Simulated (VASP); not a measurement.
Here is a VASP 6.6.1 calculation.

The input POSCAR:

```
CoSi
1.0
    4.4307406183      0.0000000000      0.0000000000
    0.0000000000      4.4307406183      0.0000000000
    0.0000000000      0.0000000000      4.4307406183
Co Si
4 4
Direct
    0.1450332828      0.1450332828      0.1450332828
    0.3549667172      0.8549667172      0.6450332828
    0.6450332828      0.3549667172      0.8549667172
    0.8549667172      0.6450332828      0.3549667172
    0.8431868916      0.8431868916      0.8431868916
    0.6568131084      0.1568131084      0.3431868916
    0.3431868916      0.6568131084      0.1568131084
    0.1568131084      0.3431868916      0.6568131084
```

Contents of INCAR.step1:

```
SYSTEM = CoSi
PREC = Accurate
ENCUT = 600
ISMEAR = -1
SIGMA = 0.02
LREAL = .False.
LASPH = .True.
NELM = 100
GGA = PE
ALGO = Normal
EDIFF = 1E-4
LWAVE = .True.
LCHARG = .False.
```

File INCAR.step2:

```
SYSTEM = CoSi
PREC = Accurate
ENCUT = 600
EDIFF = 1E-7
ISMEAR = -1
SIGMA = 0.02
LREAL = .False.
LASPH = .True.
NELM = 100
ALGO = Normal
ISIF = 3
LWAVE = .False.
LCHARG = .False.
METAGGA = R2SCAN
LMIXTAU = .True.
IBRION = 2
NSW = 80
EDIFFG = -0.005
ISTART = 1
```

File KPOINTS:

```
regular mesh
0
Gamma
  6 6 6
  0 0 0
```

Potentials or basis: VASP PAW PBE potentials, release 64 (Co, Si).

Run with:

```sh
$ cat potpaw_PBE.64/Co/POTCAR potpaw_PBE.64/Si/POTCAR > POTCAR
$ cp INCAR.step1 INCAR
$ mpirun -np 1 vasp_std > vasp.out
$ cp INCAR.step2 INCAR
$ mpirun -np 1 vasp_std > vasp.out
```

**Question.** What does it give for the space group after relaxing (to 0.1 Å)?

**Answer.** P2_13 (No. 198).

**Question.** Predict the band gap on the k mesh.

**Answer.** Zero (bands 26 and 27 overlap by 0.21 eV).

**Question.** Predict the relaxed cell.

**Answer.** a = 4.383 Å, b = 4.383 Å, c = 4.383 Å, α = 90.00°, β = 90.00°, γ = 90.00°.

Forces in eV/Å, atoms in the order of the input:
```
Co  -0.002 -0.002 -0.002
Co   0.002  0.002 -0.002
Co  -0.002  0.002  0.002
Co   0.002 -0.002  0.002
Si   0.002  0.002  0.002
Si  -0.002 -0.002  0.002
Si   0.002 -0.002 -0.002
Si  -0.002  0.002 -0.002
```

Caveat: the PAW data sets were made with another functional, which shifts forces and pressure a little. Spin polarisation is off, so any magnetic state and its effect on volume and gap are missing.

Run time: the r2SCAN cell relaxation behind this (8 atoms in its input) needed 54 min on one MPI rank of Intel Xeon 8259CL. The host was shared, so the time is rough.
